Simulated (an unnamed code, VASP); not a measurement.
One calculation of TiO2, two programs

Contents of INCAR:

```
ALGO = Normal ; DIPOL = 0.5 0.5 0.500
EDIFF = 1E-6 ; ENCUT = 520
GGA = PE ; GGA_COMPAT = F
IDIPOL = 3 ; ISIF = 2
ISMEAR = 0 ; IVDW = 12
LASPH = T ; LCHARG = F
LDIPOL = T ; LREAL = F
LWAVE = F ; NBANDS = 19
NELM = 120 ; NELMDL = -8
PREC = Accurate ; SIGMA = 0.02
```

KPOINTS

```
k-points
0
Gamma
  9 9 1
```

File POSCAR:

```
TiO2
1.0
    2.9270000000      0.0000000000      0.0000000000
   -1.4635000000      2.5348563569      0.0000000000
    0.0000000000      0.0000000000     32.0000000000
Ti O
1 2
Direct
    0.0000000000      0.0000000000      0.5000000000
    0.3333333333      0.6666666667      0.5302812500
    0.6666666667      0.3333333333      0.4697187500
```

Input for the unnamed code:

```yaml
crystal:
  lattice:
    - [2.927, 0.0, 0.0]
    - [-1.4635, 2.5348563569, 0.0]
    - [0.0, 0.0, 32.0]
  atoms:
    - { symbol: Ti, position: [0.0, 0.0, 0.5] }
    - { symbol: O, position: [0.3333333333, 0.6666666667, 0.53028125] }
    - { symbol: O, position: [0.6666666667, 0.3333333333, 0.46971875] }
  periodic: [true, true, false]
basis:
  ecutwfc: 420
kpoints:
  mp_grid: { grid: [9, 9, 1] }
hamiltonian:
  xc: pbe
  pseudopotentials: { kind: paw, paw: { folder: soft_1 } }
  dispersion: d3bj
scf:
  occupations: { method: gaussian, width: 0.02 }
output:
  forces: true
  stress: true
  eigenvalues: true
```

Alike in both runs: task single point; functional PBE; dispersion D3(BJ); k mesh 9 × 9 × 1; occupations gaussian, width 0.02 eV; no spin polarisation.

```csv
,VASP,unnamed code
version,VASP 6.6.1,unnamed code
potentials or method,"VASP PAW PBE potentials, release 64 (Ti_sv, O), cutoff 520 eV","scalar-relativistic, plane waves, PAW"
valence electrons in the cell,24,24
```

```tsv
	VASP	unnamed code	unnamed code less VASP
gap on the k mesh at the Fermi level (eV)	2.92	2.94	+0.027
least direct gap on the mesh (eV)	3.00	3.02	+0.017
rms of the force components (eV/Å)	0.241	0.211	-0.0299
```

Atom by atom the forces differ by 0.030 eV/Å (rms over components).

Run times:

|  | unnamed code | VASP |
| --- | --- | --- |
| wall time | 2.4 s | not given |
| run on | 1 thread | 1 core |
| processor | Intel Xeon 6975P-C (Granite Rapids) | Intel Xeon 6975P-C (Granite Rapids) |
| launch command | `dft run input.yaml --threads 1 --pin off --max-ram 3072MiB --backend cpu --events-out ev --progress --plain --runs-dir out` | `mpirun -np 1 vasp_std > vasp.out` |

Each run was timed once on a shared host, so it is rough. A run may also have computed things that aren't shown. The unnamed code was a development build.
